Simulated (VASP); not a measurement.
# NbAl3 (I4/mmm) in VASP: single point with LDA

Aim: the single point of NbAl3 with LDA.

All numbers are computed with VASP 6.6.1; they aren't measurements. Logs are shortened: lines on timing, memory, paths and dates and some standing lists are left out, and cuts for length are marked.

## Step 1: The cell of the first run

The structure is tetragonal, space group I4/mmm (No. 139). The conventional cell has a = 3.834 Å, b = 3.834 Å, c = 8.585 Å, α = 90.00°, β = 90.00°, γ = 90.00°. Al (site symmetry 4/mmm) has 4 Nb at 2.71 Å and 8 Al at 2.88 Å within 3.6 Å. Al (site symmetry -4m2) has 8 Al at 2.71 to 2.88 Å and 4 Nb at 2.88 Å within 3.6 Å. Nb (site symmetry 4/mmm) has 12 Al at 2.71 to 2.88 Å within 3.6 Å.

## Step 2: Single point, LDA

INCAR

```
SYSTEM = NbAl3
ALGO     = Normal         ! electronic algorithm
EDIFF    = 1E-6           ! SCF threshold, eV
ENCUT    = 500            ! plane-wave cutoff, eV
GGA      = CA             ! functional
GGA_COMPAT= .FALSE.      
ISIF     = 2              ! what is computed and relaxed
ISMEAR   = 1              ! smearing method
LASPH    = .TRUE.         ! aspherical terms in the spheres
LCHARG   = .FALSE.        ! write CHGCAR
LREAL    = .FALSE.        ! projectors in reciprocal space
LWAVE    = .FALSE.        ! write WAVECAR
NBANDS   = 19             ! bands
NELM     = 120            ! most SCF steps
PREC     = Accurate       ! precision mode
SIGMA    = 0.1            ! smearing width, eV
```

KPOINTS

```
k-points
0
G
  8 8 8
  0 0 0
```

POSCAR

```
NbAl3
1.0
   -1.9169830000      1.9169830000      4.2924500000
    1.9169830000     -1.9169830000      4.2924500000
    1.9169830000      1.9169830000     -4.2924500000
Al Nb
3 1
Direct
    0.5000000000      0.5000000000      0.0000000000
    0.7500000000      0.2500000000      0.5000000000
    0.2500000000      0.7500000000      0.5000000000
    0.0000000000      0.0000000000      0.0000000000
```

Potentials or basis: VASP PAW LDA potentials, release 64 (Al, Nb_sv).

The run is started by

```console
$ cat potpaw_LDA.64/Al/POTCAR potpaw_LDA.64/Nb_sv/POTCAR > POTCAR
$ mpirun -np 1 vasp_std > vasp.out
```

OUTCAR:

```text
SYSTEM = NbAl3
   EDIFF = 1E-6
   ENCUT = 500
   GGA = CA
   ISIF = 2
   ISMEAR = 1
   LASPH = .TRUE.
   LREAL = .FALSE.
   NELM = 120
   PREC = Accurate

 ion  position               nearest neighbor table
   1  0.500  0.500  0.000-   4 2.71   4 2.71   4 2.71   4 2.71   3 2.88   2 2.88   3 2.88   2 2.88
                             3 2.88   3 2.88   2 2.88   2 2.88
   2  0.750  0.250  0.500-   3 2.71   3 2.71   3 2.71   3 2.71   4 2.88   1 2.88   4 2.88   4 2.88
                             1 2.88   1 2.88   4 2.88   1 2.88
   3  0.250  0.750  0.500-   2 2.71   2 2.71   2 2.71   2 2.71   4 2.88   1 2.88   4 2.88   1 2.88
                             4 2.88   4 2.88   1 2.88   1 2.88
   4  0.000  0.000  0.000-   1 2.71   1 2.71   1 2.71   1 2.71   3 2.88   2 2.88   3 2.88   3 2.88
                             2 2.88   2 2.88   3 2.88   2 2.88

  LATTYP: Found a body centered tetragonal cell.
 ALAT       =     3.8339660000
 C/A-ratio  =     2.2391695701

  Lattice vectors:

 A1 = (  -1.9169830000,   1.9169830000,   4.2924500000)
 A2 = (   1.9169830000,  -1.9169830000,   4.2924500000)
 A3 = (   1.9169830000,   1.9169830000,  -4.2924500000)

Analysis of symmetry for initial positions (statically):
=====================================================================
 Subroutine PRICEL returns:
 Original cell was already a primitive cell.

 Routine SETGRP: Setting up the symmetry group for a
 body centered tetragonal supercell.

 Subroutine GETGRP returns: Found 16 space group operations
 (whereof 16 operations were pure point group operations)
 out of a pool of 16 trial point group operations.

The static configuration has the point symmetry D_4h.

Analysis of symmetry for dynamics (positions and initial velocities):
=====================================================================
 Subroutine PRICEL returns:
 Original cell was already a primitive cell.

 Routine SETGRP: Setting up the symmetry group for a
 body centered tetragonal supercell.

 Subroutine GETGRP returns: Found 16 space group operations
 (whereof 16 operations were pure point group operations)
 out of a pool of 16 trial point group operations.

The dynamic configuration has the point symmetry D_4h.

 Subroutine INISYM returns: Found 16 space group operations
 (whereof 16 operations are pure point group operations),
 and found     1 'primitive' translations

----------------------------------------------------------------------------------------

                                     Primitive cell

  volume of cell :      63.0960

  direct lattice vectors                    reciprocal lattice vectors
    -1.916983000  1.916983000  4.292450000     0.000000000  0.260826518  0.116483593
     1.916983000 -1.916983000  4.292450000     0.260826518  0.000000000  0.116483593
     1.916983000  1.916983000 -4.292450000     0.260826518  0.260826518  0.000000000

  length of vectors
     5.076886314  5.076886314  5.076886314     0.285655211  0.285655211  0.368864398

  position of ions in fractional coordinates (direct lattice)
     0.500000000  0.500000000  0.000000000
     0.750000000  0.250000000  0.500000000
     0.250000000  0.750000000  0.500000000
     0.000000000  0.000000000  0.000000000

  ion indices of the primitive-cell ions
   primitive index   ion index
                 1           1
                 2           2
                 3           3
                 4           4

----------------------------------------------------------------------------------------

 KPOINTS: k-points

Automatic generation of k-mesh.
 Grid dimensions read from file:
 generate k-points for:    8    8    8

 Generating k-lattice:

  Cartesian coordinates                     Fractional coordinates (reciprocal lattice)
     0.000000000  0.032603315  0.014560449     0.125000000  0.000000000  0.000000000
     0.032603315  0.000000000  0.014560449     0.000000000  0.125000000  0.000000000
     0.032603315  0.032603315  0.000000000     0.000000000  0.000000000  0.125000000

  Length of vectors
     0.035706901  0.035706901  0.046108050

  Shift w.r.t. Gamma in fractional coordinates (k-lattice)
     0.000000000  0.000000000  0.000000000

 Subroutine IBZKPT returns following result:
 ===========================================

 Found     59 irreducible k-points:

 Following reciprocal coordinates:
            Coordinates               Weight
  0.000000  0.000000  0.000000      1.000000
  0.125000  0.000000 -0.000000      8.000000
  0.250000  0.000000 -0.000000      8.000000
  0.375000  0.000000 -0.000000      8.000000
  0.500000  0.000000 -0.000000      4.000000
  0.125000  0.125000 -0.000000      8.000000
[... 16 lines left out ...]
  0.250000  0.125000  0.125000     16.000000
  0.375000  0.125000  0.125000      8.000000
 [... further k-points ...]
   k-points           NKPTS =     59   k-points in BZ     NKDIM =     59   number of bands    NBANDS=     19
   number of dos      NEDOS =    301   number of ions     NIONS =      4
   total plane-waves  NPLWV =  64000
   dimension x,y,z NGX =    40 NGY =   40 NGZ =   40
   dimension x,y,z NGXF=    80 NGYF=   80 NGZF=   80
   ions per type =               3   1
   NGX,Y,Z   is equivalent  to a cutoff of  13.10, 13.10, 13.10 a.u.
   NGXF,Y,Z  is equivalent  to a cutoff of  26.20, 26.20, 26.20 a.u.
 SYSTEM =  NbAl3
   PREC   = accura    normal or accurate (medium, high low for compatibility)
   ISTART =      0    job   : 0-new  1-cont  2-samecut
   ICHARG =      2    charge: 1-file 2-atom 10-const
   ISPIN  =      1    spin polarized calculation?
   LNONCOLLINEAR =      F non collinear calculations
   LSORBIT =      F    spin-orbit coupling
   LASPH  =      T    aspherical Exc in radial PAW
   ENCUT  =  500.0 eV  36.75 Ry    6.06 a.u.   9.26  9.26  9.26*2*pi/ulx,y,z
   NELM   =    120;   NELMIN=  2; NELMDL= -5     # of ELM steps
   EDIFF  = 0.1E-05   stopping-criterion for ELM
   LREAL  =      F    real-space projection
   EDIFFG = 0.1E-04   stopping-criterion for IOM
   NSW    =      0    number of steps for IOM
   IBRION =     -1    ionic relax: 0-MD 1-quasi-New 2-CG
   NFREE  =      0    steps in history (QN), initial steepest desc. (CG)
   ISIF   =      2    stress and relaxation
   ISYM   =      2    0-nonsym 1-usesym 2-fastsym
   POTIM  = 0.5000    time-step for ionic-motion
   TEBEG  =    0.0;   TEEND  =   0.0 temperature during run
   PSTRESS=    0.0 pullay stress
   NELECT =      22.0000    total number of electrons
   NUPDOWN=      -1.0000    fix difference up-down
   EMIN   =  10.00;   EMAX   =-10.00  energy-range for DOS
   EFERMI =   0.00;   METHOD = LEGACY
   ISMEAR =     1;   SIGMA  =   0.10  broadening in eV -4-tet -1-fermi 0-gaus
   EFERMI_NEDOS =   21; number of points for ismear=-14 and -15
   IALGO  =     38    algorithm
   IMIX   =      4    mixing-type and parameters
     AMIX     =   0.40;   BMIX     =  1.00
     AMIX_MAG =   1.60;   BMIX_MAG =  1.00
  volume/ion in A,a.u.               =      15.77       106.45
  Fermi-wavevector in a.u.,A,eV,Ry     =   1.152255  2.177446 18.064330  1.327691
  Thomas-Fermi vector in A             =   2.288907
   LORBIT       =      0    0 simple, 1 ext, 2 COOP (PROOUT), +10 PAW based schemes
   GGA     = CA    functional components
   LHFCALC =     F    Hartree Fock is set to
   AEXX    =    0.0000 exact exchange contribution
   IVDW    =     0    specifies the selected vdW correction
   LEPSILON=     F    determine dielectric tensor
   LRPA    =     F    only Hartree local field effects (RPA)
 non-spin polarized calculation
 Methfessel and Paxton  Order N= 1 SIGMA  =   0.10
  energy-cutoff  :      500.00
  volume of cell :       63.10
 maximum number of plane-waves:      1616
 NGX is ok and might be reduce to    40

 number of electron      22.0000000 magnetization

 Free energy of the ion-electron system (eV)
  ---------------------------------------------------
  ext. energy  EPLUGINS =         0.00000000
  ---------------------------------------------------
  free energy    TOTEN  =       -25.54887036 eV

  energy without entropy =      -25.54914384  energy(sigma->0) =      -25.54896152

 E-fermi :   9.3567     XC(G=0): -11.2623

 val. band max:        9.2958797017   @ k =  -0.3750   0.3750   0.3750
 cond. band min:       9.3946628431   @ k =   0.0000   0.0000   0.0000
 fundamental gap:      0.0987831414
 Fermi energy:         9.3566904743

 k-point     1 :       0.0000    0.0000    0.0000
  band No.  band energies     occupation
      1     -44.8848      2.00000
      2     -21.2289      2.00000
      3     -21.2289      2.00000
      4     -21.0661      2.00000
      5      -1.0485      2.00000
      6       5.5201      2.00000
[... 11 lines left out ...]
     18      13.9596      0.00000
     19      15.5570      0.00000

 k-point     2 :       0.1250    0.0000   -0.0000
  band No.  band energies     occupation
      1     -44.8843      2.00000
      2     -21.2392      2.00000
      3     -21.2282      2.00000
      4     -21.0657      2.00000
      5      -0.8422      2.00000
      6       5.2382      2.00000
[... 11 lines left out ...]
     18      14.5530      0.00000
     19      16.1137      0.00000

 k-point     3 :       0.2500    0.0000   -0.0000
  band No.  band energies     occupation
      1     -44.8832      2.00000
      2     -21.2641      2.00000
      3     -21.2265      2.00000
      4     -21.0647      2.00000
      5      -0.2395      2.00000
      6       4.4614      2.00000
[... 11 lines left out ...]
     18      14.8329      0.00000
     19      15.4092      0.00000

 k-point     4 :       0.3750    0.0000   -0.0000
  band No.  band energies     occupation
      1     -44.8821      2.00000
      2     -21.2889      2.00000
      3     -21.2248      2.00000
      4     -21.0636      2.00000
      5       0.7113      2.00000
      6       3.2597      2.00000
[... 407 lines left out ...]
     18      15.8844      0.00000
     19      16.8967      0.00000

 k-point    23 :       0.2500    0.1250    0.1250
  band No.  band energies     occupation
      1     -44.8807      2.00000
      2     -21.2843      2.00000
      3     -21.2577      2.00000
      4     -21.0602      2.00000
      5       1.2830      2.00000
      6       3.7136      2.00000
[... 11 lines left out ...]
     18      15.8681      0.00000
     19      16.7774      0.00000

 k-point    24 :       0.3750    0.1250    0.1250
  band No.  band energies     occupation
      1     -44.8803      2.00000
      2     -21.2941      2.00000
      3     -21.2567      2.00000
      4     -21.0596      2.00000
      5       2.2591      2.00000
      6       2.6100      2.00000
[... 11 lines left out ...]
     18      15.2336      0.00000
     19      17.1043      0.00000

 [... further k-points ...]

------------------------ aborting loop because EDIFF is reached ----------------------------------------

  FORCE on cell =-STRESS in cart. coord.  units (eV):
  Direction    XX          YY          ZZ          XY          YZ          ZX
  --------------------------------------------------------------------------------------
  -------------------------------------------------------------------------------------
  Total       -1.6488441     -1.6488441     -1.3587086      0.0000000      0.0000000      0.0000000
  in kB      -41.8685976    -41.8685976    -34.5012749      0.0000000      0.0000000      0.0000000
  external PRESSURE =     -39.4128233 kB  Pullay stress =       0.0000000 kB

 VOLUME and BASIS-vectors are now :
 -----------------------------------------------------------------------------
  energy-cutoff  :      500.00
  volume of cell :       63.10
      direct lattice vectors                 reciprocal lattice vectors
    -1.916983000  1.916983000  4.292450000     0.000000000  0.260826518  0.116483593
     1.916983000 -1.916983000  4.292450000     0.260826518  0.000000000  0.116483593
     1.916983000  1.916983000 -4.292450000     0.260826518  0.260826518  0.000000000

 POSITION                                       TOTAL-FORCE (eV/Angst)
 -----------------------------------------------------------------------------------
      0.00000      0.00000      4.29245         0.000000     -0.000000      0.000000
      0.00000      1.91698      2.14622        -0.000000      0.000000      0.000000
      1.91698      0.00000      2.14622         0.000000      0.000000     -0.000000
      0.00000      0.00000      0.00000         0.000000     -0.000000      0.000000
 -----------------------------------------------------------------------------------
    total drift:                               -0.000000     -0.000000      0.000000

  FREE ENERGIE OF THE ION-ELECTRON SYSTEM (eV)
  ---------------------------------------------------
  free  energy   TOTEN  =       -25.5488703622 eV

  energy  without entropy=      -25.5491438371  energy(sigma->0) =      -25.54896152
```

Run time: 2.1 min. Hardware: 1 thread of Intel Xeon (Emerald Rapids), shared host; peak memory 0.22 GiB.

Results:

```
Free energy            : -25.5489 eV
Pressure               : -3.9 GPa
Band gap on the k mesh : zero (bands 11 and 12 overlap by 0.28 eV)
```

Stress tensor (GPa, compression positive):
```
-4.19  0.00  0.00
 0.00 -4.19  0.00
 0.00  0.00 -3.45
```

Caveat: the cell stands under tension.

The gap in the log of VASP goes by the Fermi energy; the results here count the filled bands.